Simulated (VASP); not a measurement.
# GaSn3Te3N (R-3m) in VASP: single point with PBE

Aim: the single point of GaSn3Te3N with PBE.

Everything below comes from runs of VASP 6.6.1. Logs are shortened: lines on timing, memory, paths and dates and some standing lists are left out, and cuts for length are marked.

## 1. The cell of the first run

Symmetry: R-3m, No. 166, trigonal system. Conventional cell: a = 6.406 Å, b = 6.406 Å, c = 16.987 Å, α = 90.00°, β = 90.00°, γ = 120.00°. Within 4.2 Å of Ga (site symmetry -3m) lie 6 Te at 3.20 Å and 6 Sn at 3.38 Å. Within 4.2 Å of Sn (site symmetry 2/m) lie 4 Sn at 3.20 Å and 2 N at 3.20 Å and 4 Te at 3.38 Å and 2 Ga at 3.38 Å. Te (site symmetry 2/m) has 4 Te at 3.20 Å and 2 Ga at 3.20 Å and 4 Sn at 3.38 Å and 2 N at 3.38 Å within 4.2 Å. N (site symmetry -3m) has 6 Sn at 3.20 Å and 6 Te at 3.38 Å within 4.2 Å.

The cell was generated, and may not be a known phase.

## 2. Single point, PBE

INCAR reads:

```
PREC = Accurate ; ENCUT = 600
EDIFF = 1E-6 ; ISMEAR = 0
SIGMA = 0.15 ; LREAL = F
LASPH = T ; NELM = 120
ALGO = Normal ; ISIF = 2
LWAVE = F ; LCHARG = F
GGA = PE ; NBANDS = 49
GGA_COMPAT = F
```

KPOINTS reads:

```
regular mesh
0
Gamma
  2 2 2
```

POSCAR reads:

```
GaSn3Te3N
1.0
    3.2028310051      1.8491553429      5.6624479836
   -3.2028310051      1.8491553429      5.6624479836
    0.0000000000     -3.6983106859      5.6624479836
Ga Sn Te N
1 3 3 1
Direct
    0.5000000000      0.5000000000      0.5000000000
    0.5000000000      0.5000000000      0.0000000000
    0.0000000000      0.5000000000      0.5000000000
    0.5000000000      0.0000000000      0.5000000000
    0.0000000000      0.0000000000      0.5000000000
    0.5000000000      0.0000000000      0.0000000000
    0.0000000000      0.5000000000      0.0000000000
    0.0000000000      0.0000000000      0.0000000000
```

Potentials or basis: VASP PAW PBE potentials, release 64 (Ga_d, Sn_d, Te, N).

On the command line:

```sh
cat potpaw_PBE.64/Ga_d/POTCAR potpaw_PBE.64/Sn_d/POTCAR potpaw_PBE.64/Te/POTCAR potpaw_PBE.64/N/POTCAR > POTCAR
mpirun -np 1 vasp_std > vasp.out
```

OUTCAR:

```text
PREC = Accurate
   ENCUT = 600
   EDIFF = 1E-6
   ISMEAR = 0
   LREAL = F
   LASPH = T
   NELM = 120
   ISIF = 2
   GGA = PE

 ion  position               nearest neighbor table
   1  0.500  0.500  0.500-   6 3.20   7 3.20   6 3.20   7 3.20   5 3.20   5 3.20
   2  0.500  0.500  0.000-   3 3.20   4 3.20   4 3.20   3 3.20   6 3.38   6 3.38   7 3.38   7 3.38

   3  0.000  0.500  0.500-   2 3.20   2 3.20   4 3.20   4 3.20   5 3.38   5 3.38   7 3.38   7 3.38

   4  0.500  0.000  0.500-   2 3.20   2 3.20   3 3.20   3 3.20   5 3.38   5 3.38   6 3.38   6 3.38

   5  0.000  0.000  0.500-   6 3.20   7 3.20   7 3.20   6 3.20   1 3.20   1 3.20   4 3.38   3 3.38
                             4 3.38   3 3.38
   6  0.500  0.000  0.000-   1 3.20   5 3.20   1 3.20   5 3.20   7 3.20   7 3.20   2 3.38   2 3.38
                             4 3.38   4 3.38
   7  0.000  0.500  0.000-   1 3.20   5 3.20   5 3.20   1 3.20   6 3.20   6 3.20   2 3.38   2 3.38
                             3 3.38   3 3.38
   8  0.000  0.000  0.000-

  LATTYP: Found a trigonal (rhomboedric) cell.
 ALAT       =     6.7631959233
 COS(alpha) =     0.5514673043

  Lattice vectors:

 A1 = (   3.2028310051,   1.8491553429,   5.6624479836)
 A2 = (  -3.2028310051,   1.8491553429,   5.6624479836)
 A3 = (   0.0000000000,  -3.6983106859,   5.6624479836)

Analysis of symmetry for initial positions (statically):
=====================================================================
 Subroutine PRICEL returns:
 Original cell was already a primitive cell.

 Routine SETGRP: Setting up the symmetry group for a
 trigonal (rhombohedral) supercell.

 Subroutine GETGRP returns: Found 12 space group operations
 (whereof 12 operations were pure point group operations)
 out of a pool of 12 trial point group operations.

The static configuration has the point symmetry D_3d.

Analysis of symmetry for dynamics (positions and initial velocities):
=====================================================================
 Subroutine PRICEL returns:
 Original cell was already a primitive cell.

 Routine SETGRP: Setting up the symmetry group for a
 trigonal (rhombohedral) supercell.

 Subroutine GETGRP returns: Found 12 space group operations
 (whereof 12 operations were pure point group operations)
 out of a pool of 12 trial point group operations.

The dynamic configuration has the point symmetry D_3d.

 Subroutine INISYM returns: Found 12 space group operations
 (whereof 12 operations are pure point group operations),
 and found     1 'primitive' translations

----------------------------------------------------------------------------------------

                                     Primitive cell

  volume of cell :     201.2162

  direct lattice vectors                    reciprocal lattice vectors
     3.202831005  1.849155343  5.662447984     0.156111890  0.090131241  0.058867355
    -3.202831005  1.849155343  5.662447984    -0.156111890  0.090131241  0.058867355
     0.000000000 -3.698310686  5.662447984     0.000000000 -0.180262483  0.058867355

  length of vectors
     6.763195923  6.763195923  6.763195923     0.189631032  0.189631032  0.189631032

  position of ions in fractional coordinates (direct lattice)
     0.500000000  0.500000000  0.500000000
     0.500000000  0.500000000  0.000000000
     0.000000000  0.500000000  0.500000000
     0.500000000  0.000000000  0.500000000
     0.000000000  0.000000000  0.500000000
     0.500000000  0.000000000  0.000000000
     0.000000000  0.500000000  0.000000000
     0.000000000  0.000000000  0.000000000

  ion indices of the primitive-cell ions
   primitive index   ion index
                 1           1
                 2           2
                 3           3
                 4           4
                 5           5
                 6           6
                 7           7
                 8           8

----------------------------------------------------------------------------------------

 KPOINTS: regular mesh

Automatic generation of k-mesh.
 Grid dimensions read from file:
 generate k-points for:    2    2    2

 Generating k-lattice:

  Cartesian coordinates                     Fractional coordinates (reciprocal lattice)
     0.078055945  0.045065621  0.029433677     0.500000000  0.000000000  0.000000000
    -0.078055945  0.045065621  0.029433677     0.000000000  0.500000000  0.000000000
     0.000000000 -0.090131241  0.029433677     0.000000000  0.000000000  0.500000000

  Length of vectors
     0.094815516  0.094815516  0.094815516

  Shift w.r.t. Gamma in fractional coordinates (k-lattice)
     0.000000000  0.000000000  0.000000000

 Subroutine IBZKPT returns following result:
 ===========================================

 Found      4 irreducible k-points:

 Following reciprocal coordinates:
            Coordinates               Weight
  0.000000  0.000000  0.000000      1.000000
  0.500000  0.000000  0.000000      3.000000
  0.500000  0.500000  0.000000      3.000000
  0.500000  0.500000  0.500000      1.000000
   k-points           NKPTS =      4   k-points in BZ     NKDIM =      4   number of bands    NBANDS=     49
   number of dos      NEDOS =    301   number of ions     NIONS =      8
   total plane-waves  NPLWV = 157464
   dimension x,y,z NGX =    54 NGY =   54 NGZ =   54
   dimension x,y,z NGXF=   108 NGYF=  108 NGZF=  108
   ions per type =               1   3   3   1
   NGX,Y,Z   is equivalent  to a cutoff of  13.27, 13.27, 13.27 a.u.
   NGXF,Y,Z  is equivalent  to a cutoff of  26.55, 26.55, 26.55 a.u.
 SYSTEM =  unknown system
   PREC   = accura    normal or accurate (medium, high low for compatibility)
   ISTART =      0    job   : 0-new  1-cont  2-samecut
   ICHARG =      2    charge: 1-file 2-atom 10-const
   ISPIN  =      1    spin polarized calculation?
   LNONCOLLINEAR =      F non collinear calculations
   LSORBIT =      F    spin-orbit coupling
   LASPH  =      T    aspherical Exc in radial PAW
   ENCUT  =  600.0 eV  44.10 Ry    6.64 a.u.  13.51 13.51 13.51*2*pi/ulx,y,z
   NELM   =    120;   NELMIN=  2; NELMDL= -5     # of ELM steps
   EDIFF  = 0.1E-05   stopping-criterion for ELM
   LREAL  =      F    real-space projection
   EDIFFG = 0.1E-04   stopping-criterion for IOM
   NSW    =      0    number of steps for IOM
   IBRION =     -1    ionic relax: 0-MD 1-quasi-New 2-CG
   NFREE  =      0    steps in history (QN), initial steepest desc. (CG)
   ISIF   =      2    stress and relaxation
   ISYM   =      2    0-nonsym 1-usesym 2-fastsym
   POTIM  = 0.5000    time-step for ionic-motion
   TEBEG  =    0.0;   TEEND  =   0.0 temperature during run
   PSTRESS=    0.0 pullay stress
   NELECT =      78.0000    total number of electrons
   NUPDOWN=      -1.0000    fix difference up-down
   EMIN   =  10.00;   EMAX   =-10.00  energy-range for DOS
   EFERMI =   0.00;   METHOD = LEGACY
   ISMEAR =     0;   SIGMA  =   0.15  broadening in eV -4-tet -1-fermi 0-gaus
   EFERMI_NEDOS =   21; number of points for ismear=-14 and -15
   IALGO  =     38    algorithm
   IMIX   =      4    mixing-type and parameters
     AMIX     =   0.40;   BMIX     =  1.00
     AMIX_MAG =   1.60;   BMIX_MAG =  1.00
  volume/ion in A,a.u.               =      25.15       169.73
  Fermi-wavevector in a.u.,A,eV,Ry     =   1.193673  2.255715 19.386335  1.424855
  Thomas-Fermi vector in A             =   2.329682
   LORBIT       =      0    0 simple, 1 ext, 2 COOP (PROOUT), +10 PAW based schemes
   GGA     = PE    functional components
   LHFCALC =     F    Hartree Fock is set to
   AEXX    =    0.0000 exact exchange contribution
   IVDW    =     0    specifies the selected vdW correction
   LEPSILON=     F    determine dielectric tensor
   LRPA    =     F    only Hartree local field effects (RPA)
 non-spin polarized calculation
 Gauss-broadening in eV      SIGMA  =   0.15
  energy-cutoff  :      600.00
  volume of cell :      201.22
 maximum number of plane-waves:      6737
   NGX = 27   NGY = 27   NGZ = 27

 number of electron      78.0000009 magnetization

 Free energy of the ion-electron system (eV)
  ---------------------------------------------------
  ext. energy  EPLUGINS =         0.00000000
  ---------------------------------------------------
  free energy    TOTEN  =       -27.36081227 eV

  energy without entropy =      -27.28785127  energy(sigma->0) =      -27.32433177

 E-fermi :   7.2760     XC(G=0): -10.1650

 val. band max:        7.0767507317   @ k =   0.0000   0.0000   0.0000
 cond. band min:       7.3137228905   @ k =   0.5000   0.0000   0.0000
 fundamental gap:      0.2369721589
 Fermi energy:         7.2759890161

 k-point     1 :       0.0000    0.0000    0.0000
  band No.  band energies     occupation
      1     -14.8859      2.00000
      2     -14.8593      2.00000
      3     -14.8593      2.00000
      4     -14.7987      2.00000
      5     -14.7553      2.00000
      6     -14.7553      2.00000
[... 41 lines left out ...]
     48      12.5212      0.00000
     49      12.5348      0.00000

 k-point     2 :       0.5000    0.0000    0.0000
  band No.  band energies     occupation
      1     -14.8629      2.00000
      2     -14.7792      2.00000
      3     -14.7748      2.00000
      4     -14.7502      2.00000
      5     -14.7493      2.00000
      6     -14.7368      2.00000
[... 41 lines left out ...]
     48      10.7713      0.00000
     49      10.8584      0.00000

 k-point     3 :       0.5000    0.5000    0.0000
  band No.  band energies     occupation
      1     -14.8629      2.00000
      2     -14.7790      2.00000
      3     -14.7743      2.00000
      4     -14.7502      2.00000
      5     -14.7493      2.00000
      6     -14.7370      2.00000
[... 41 lines left out ...]
     48       9.7196      0.00000
     49      11.1554      0.00000

 k-point     4 :       0.5000    0.5000    0.5000
  band No.  band energies     occupation
      1     -14.8853      2.00000
      2     -14.8594      2.00000
      3     -14.8594      2.00000
      4     -14.7982      2.00000
      5     -14.7547      2.00000
      6     -14.7547      2.00000
[... 41 lines left out ...]
     48      12.0059      0.00000
     49      12.9975      0.00000

------------------------ aborting loop because EDIFF is reached ----------------------------------------

  FORCE on cell =-STRESS in cart. coord.  units (eV):
  Direction    XX          YY          ZZ          XY          YZ          ZX
  --------------------------------------------------------------------------------------
  -------------------------------------------------------------------------------------
  Total       -0.2371607     -0.2371607      0.6067596      0.0000000     -0.0000000      0.0000000
  in kB       -1.8883843     -1.8883843      4.8313033      0.0000000     -0.0000000      0.0000000
  external PRESSURE =       0.3515116 kB  Pullay stress =       0.0000000 kB

 VOLUME and BASIS-vectors are now :
 -----------------------------------------------------------------------------
  energy-cutoff  :      600.00
  volume of cell :      201.22
      direct lattice vectors                 reciprocal lattice vectors
     3.202831005  1.849155343  5.662447984     0.156111890  0.090131241  0.058867355
    -3.202831005  1.849155343  5.662447984    -0.156111890  0.090131241  0.058867355
     0.000000000 -3.698310686  5.662447984     0.000000000 -0.180262483  0.058867355

 POSITION                                       TOTAL-FORCE (eV/Angst)
 -----------------------------------------------------------------------------------
      0.00000     -0.00000      8.49367         0.000000      0.000000      0.000000
      0.00000      1.84916      5.66245        -0.000000     -0.000000     -0.000000
     -1.60142     -0.92458      5.66245         0.000000     -0.000000      0.000000
      1.60142     -0.92458      5.66245         0.000000     -0.000000     -0.000000
      0.00000     -1.84916      2.83122        -0.000000      0.000000      0.000000
      1.60142      0.92458      2.83122         0.000000      0.000000      0.000000
     -1.60142      0.92458      2.83122         0.000000      0.000000      0.000000
      0.00000      0.00000      0.00000         0.000000      0.000000      0.000000
 -----------------------------------------------------------------------------------
    total drift:                               -0.000000     -0.000000      0.000000

  FREE ENERGIE OF THE ION-ELECTRON SYSTEM (eV)
  ---------------------------------------------------
  free  energy   TOTEN  =       -27.3608122703 eV

  energy  without entropy=      -27.2878512682  energy(sigma->0) =      -27.32433177
```

It took 1.8 min on 1 thread of Intel Xeon 8481C, shared host; peak memory 0.42 GiB.

Results:

| Property | Result |
| --- | --- |
| Free energy | -27.3608 eV |
| Pressure | 0.0 GPa |
| Band gap on the k mesh | zero (bands 39 and 40 overlap by 1.61 eV) |

Caveat: the k points lie up to 0.60 Å⁻¹ apart, too coarse for converged energies and pressures of a metal; spin-orbit coupling is left out, which moves the levels of the heavy elements.

The gap in the log of VASP goes by the Fermi energy; the results here count the filled bands.